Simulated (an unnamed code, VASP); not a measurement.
Ag2O: VASP beside the unnamed code

The input POSCAR:

```
Ag2O
1.0
    4.6591266099      0.0000000000      0.0000000000
    0.0000000000      4.6591266099      0.0000000000
    0.0000000000      0.0000000000      4.6591266099
Ag O
4 2
Direct
    0.2500000000      0.2500000000      0.2500000000
    0.2500000000      0.7500000000      0.7500000000
    0.7500000000      0.7500000000      0.2500000000
    0.7500000000      0.2500000000      0.7500000000
    0.0000000000      0.0000000000      0.0000000000
    0.5000000000      0.5000000000      0.5000000000
```

The input INCAR.step1:

```
PREC     = Accurate       # precision mode
ENCUT    = 660            # plane-wave cutoff, eV
ISMEAR   = 0              # smearing method
SIGMA    = 0.01           # smearing width, eV
LREAL    = F              # projectors in reciprocal space
LASPH    = T              # aspherical terms in the spheres
NELM     = 120            # most SCF steps
NBANDS   = 37             # bands
GGA      = PE             # functional
ALGO     = Normal         # electronic algorithm
EDIFF    = 1E-5           # SCF threshold, eV
LWAVE    = T              # write WAVECAR
LCHARG   = F              # write CHGCAR
GGA_COMPAT= F
```

The input INCAR.step2:

```
PREC     = Accurate       # precision mode
ENCUT    = 660            # plane-wave cutoff, eV
EDIFF    = 1E-6           # SCF threshold, eV
ISMEAR   = 0              # smearing method
SIGMA    = 0.01           # smearing width, eV
LREAL    = F              # projectors in reciprocal space
LASPH    = T              # aspherical terms in the spheres
NELM     = 120            # most SCF steps
ALGO     = Normal         # electronic algorithm
ISIF     = 2              # what is computed and relaxed
LWAVE    = F              # write WAVECAR
LCHARG   = F              # write CHGCAR
METAGGA  = R2SCAN         # meta-GGA
LMIXTAU  = T            
NBANDS   = 37             # bands
ISTART   = 1            
GGA_COMPAT= F
```

Contents of KPOINTS:

```
Automatic mesh
0
Gamma
  8 8 8
```

Input for the unnamed code:

```yaml
crystal:
  lattice:
    - [4.6591266099, 0.0, 0.0]
    - [0.0, 4.6591266099, 0.0]
    - [0.0, 0.0, 4.6591266099]
  atoms:
    - { symbol: Ag, position: [0.25, 0.25, 0.25] }
    - { symbol: Ag, position: [0.25, 0.75, 0.75] }
    - { symbol: Ag, position: [0.75, 0.75, 0.25] }
    - { symbol: Ag, position: [0.75, 0.25, 0.75] }
    - { symbol: O, position: [0.0, 0.0, 0.0] }
    - { symbol: O, position: [0.5, 0.5, 0.5] }
basis:
  ecutwfc: 500
kpoints:
  mp_grid: { grid: [8, 8, 8] }
hamiltonian:
  xc: r2scan
scf:
  occupations: { method: gaussian, width: 0.01 }
output:
  forces: true
  stress: true
  eigenvalues: true
```

Alike in both runs: task single point; functional r2SCAN; k mesh 8 × 8 × 8; occupations gaussian, width 0.01 eV; no spin polarisation.

|  | VASP | unnamed code |
| --- | --- | --- |
| version | VASP 6.6.1 | unnamed code |
| potentials or method | VASP PAW PBE potentials, release 64 (Ag, O) | scalar-relativistic, plane waves, PAW |
| plane-wave cutoff (eV) | 660 | 500 |
| valence electrons in the cell | 56 | 88 |

VASP gave:

```
gap on the k mesh at the Fermi level (eV) : 0.34
least direct gap on the mesh (eV)         : 0.34
pressure (GPa)                            : 5.8
```

Problem. Estimate the unnamed code's values.

Solution. gap on the k mesh at the Fermi level (eV): 0.34; least direct gap on the mesh (eV): 0.34; pressure (GPa): 6.0.

VASP's potentials were made for PBE, not for r2SCAN. The functional is the same, so the differences come from potentials, cutoffs and numerics. VASP's potentials hold 56 valence electrons a cell and the unnamed code's 88, so a difference there can come from the potentials and not from the codes.

How long it took:

- unnamed code: 14 s of wall time on 2 threads of an Arm Neoverse V1, started by `dft run input.yaml --threads 2 --pin off --max-ram 5120MiB --backend cpu --events-out ev --progress --plain --runs-dir out`.

Each run was timed once on a shared host, so it is rough. A time includes anything else that the run computed. The unnamed code was a development build. These times show the scale of the cost.
